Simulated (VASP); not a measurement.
## CeB3Pd2: single point with PBE

Crystal: CeB3Pd2.

```
CELL_PARAMETERS angstrom
4.83449 0.00000 0.00000
-2.41724 4.18679 0.00000
0.00000 0.00000 3.81079
ATOMIC_POSITIONS crystal
Pd 0.33330 0.66670 0.00000
Pd 0.66660 0.33330 0.00000
Ce 0.00000 0.00000 0.00000
B 0.50000 0.00000 0.50000
B 0.50000 0.50000 0.50000
B 0.00000 0.50000 0.50000
```

- Program: VASP 6.6.1
- Task: single point
- Functional: PBE
- Potentials or basis: VASP PAW PBE potentials, release 64 (Pd, Ce, B)
- Cutoff: 500 eV
- k mesh: 6 × 6 × 6
- Occupations: fermi-dirac, width 0.0951 eV
- Spin: no spin polarisation

| Quantity | Value |
| --- | --- |
| Pressure | 1.6 GPa |
| Largest force | 0.003 eV/Å |
| Band gap on the k mesh | zero (an odd number of electrons rules out a gap without spin polarisation) |

Forces on the atoms (eV/Å):
```
Pd   0.002 -0.002  0.000
Pd   0.002  0.002  0.000
Ce  -0.003  0.000  0.000
B    0.001  0.000  0.000
B    0.000  0.000  0.000
B    0.000  0.000  0.000
```

Stress tensor (GPa, compression positive):
```
 7.08  0.00  0.00
 0.00  7.08  0.00
 0.00  0.00 -9.29
```

Levels at points of the mesh, in eV from the Fermi level:
```tsv
k point	band 16	band 17	band 18	band 19	band 20	band 21	band 22	band 23	band 24	band 25
(0.00, 0.00, 0.00)	-2.98	-2.98	-2.02	-1.43	-1.43	-0.91	0.11	0.44	0.69	0.69
(0.50, 0.00, 0.00)	-3.26	-2.25	-2.07	-0.47	0.30	0.31	0.37	0.61	0.64	0.74
(0.00, 0.50, 0.00)	-3.26	-2.25	-2.07	-0.46	0.30	0.31	0.37	0.61	0.64	0.74
(0.00, 0.00, 0.50)	-3.17	-3.17	-1.17	-1.17	-0.79	-0.79	0.18	0.49	0.50	0.54
(0.50, 0.00, 0.50)	-3.63	-3.17	-1.76	-0.55	-0.53	0.25	0.45	0.55	0.67	0.72
(0.00, 0.50, 0.50)	-3.62	-3.17	-1.76	-0.55	-0.53	0.25	0.45	0.55	0.67	0.72
```

Wall time 2.7 min on 1 thread of Intel(R) Xeon(R) Processor (Emerald Rapids) (shared host), peak memory 0.27 GiB.

Caveat: the stress differs along the axes, from -9 to 7 GPa; spin-orbit coupling is left out, which moves the levels of the heavy elements; an odd number of electrons without spin polarisation forces a metal; a magnetic or distorted state may lie lower; semilocal functionals describe open f shells poorly, which spoils levels, moments and volumes. Spin polarisation is off, so any magnetic state and its effect on volume and gap are missing.
